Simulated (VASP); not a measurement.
Write the native input for VASP 6.6.1 that does the following.

```yaml
Task: single point
Functional: PBEsol
Potentials_or_basis: VASP PAW PBE potentials, release 64 (In_d, As, Ga_d)
Cutoff: 500 eV
k_mesh: 6 × 6 × 5
Occupations: gaussian, width 0.05 eV
Spin: no spin polarisation
Dipole_correction: no
Further_INCAR_settings: ALGO = Normal; EDIFF = 1e-06; NBANDS = 26
```

The structure of InGaAs2 lies in POSCAR:

```
InGaAs2
1.0
    4.2250012014      0.0000000000      0.0000000000
    0.0000000000      4.2250012014      0.0000000000
    0.0000000000      0.0000000000      5.9621480000
In As Ga
1 2 1
Direct
    0.0000000000      0.0000000000      0.4983227521
    0.0000000000      0.5000000000      0.2315250000
    0.5000000000      0.0000000000      0.7684750000
    0.5000000000      0.5000000000      0.0000000000
```

One way to write it, as run:

INCAR

```
SYSTEM = InGaAs2
PREC = Accurate
ENCUT = 500
EDIFF = 1E-6
ISMEAR = 0
SIGMA = 0.05
LREAL = .False.
LASPH = .True.
NELM = 120
ALGO = Normal
ISIF = 2
LWAVE = .False.
LCHARG = .False.
GGA = PS
NBANDS = 26
GGA_COMPAT = .False.
```

KPOINTS

```
Automatic mesh
0
Gamma
  6 6 5
  0 0 0
```

Potentials or basis: VASP PAW PBE potentials, release 64 (In_d, As, Ga_d).

The run is started by

```sh
$ cat potpaw_PBE.64/In_d/POTCAR potpaw_PBE.64/As/POTCAR potpaw_PBE.64/Ga_d/POTCAR > POTCAR
$ mpirun -np 1 vasp_std > vasp.out
```

Results of the run:

* Pressure: -2.5 GPa
* Largest force: 0.090 eV/Å
* Band gap on the k mesh: 0.03 eV

Caveat: semilocal functionals underestimate gaps, and a narrow one can read as zero; the PAW data sets were made with another functional, which shifts forces and pressure a little; spin-orbit coupling is left out, which moves the levels of the heavy elements.

It took 110 s on 1 thread of Intel Xeon 8481C, with other jobs on the host, peak memory 0.3 GiB.
